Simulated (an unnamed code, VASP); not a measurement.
Two plane-wave programs on CdO5

```
CELL_PARAMETERS angstrom
2.77315 0.00000 0.00000
-1.38657 2.40162 0.00000
0.00000 0.00000 13.87651
ATOMIC_POSITIONS crystal
Cd 0.00000 0.00000 0.00000
O 0.66667 0.33333 0.16976
O 0.00000 0.00000 0.33337
O 0.66667 0.33333 0.50000
O 0.00000 0.00000 0.66663
O 0.66667 0.33333 0.83024
```

Change from the starting cell: species swapped into the Li5Mg type (P-6m2, No. 187).

Alike in both runs: task single point; functional PBE; k mesh 6 × 6 × 2; occupations gaussian, width 0.1 eV; collinear spin.

|  | VASP | unnamed code |
| --- | --- | --- |
| version | VASP 6.6.1 | unnamed code |
| potentials or method | VASP PAW PBE potentials, release 64 (Cd, O) | scalar-relativistic, plane waves, PAW |
| plane-wave cutoff (eV) | 520 | 420 |
| valence electrons in the cell | 42 | 50 |

```csv
,VASP,unnamed code,unnamed code less VASP
gap on the k mesh at the Fermi level (eV),none,none,-
pressure (GPa),-4.9,-4.9,0.00
"traceless stress, the component that is largest in VASP (GPa)",-6.71,-6.65,+0.057
rms of the force components (eV/Å),0.241,0.248,+0.0069
net moment per atom (μB),1.51,1.51,0.000
size of the moment on the site where the two differ most (μB),1.69,2.00,+0.310
```

Site moments also hang on the region over which each program counts them. Atom by atom the forces differ by 0.007 eV/Å (rms over components). A gap of «none» marks a metal or a gap that the smearing closes. With one functional, cell and mesh, what is left measures potentials, basis and numerics. VASP's potentials hold 42 valence electrons a cell and the unnamed code's 50, so a difference there can come from the potentials and not from the codes.

The k mesh is coarse, so the values compare programs but aren't converged.

Cost of the runs:

|  | VASP | unnamed code |
| --- | --- | --- |
| wall time | not given | 15 s |
| run on | 1 core | 1 thread |
| processor | Intel Xeon Platinum 8488C (Sapphire Rapids) | Intel Xeon at 2.7 GHz |
| launch command | `mpirun -np 1 vasp_std > vasp.out` | `dft run input.yaml --threads 1 --pin off --max-ram 2560MiB --backend cpu --events-out ev --progress --plain --runs-dir out` |

Each run was timed once on a shared host, so it is rough. A time includes anything else that the run computed. The unnamed code was a development build.
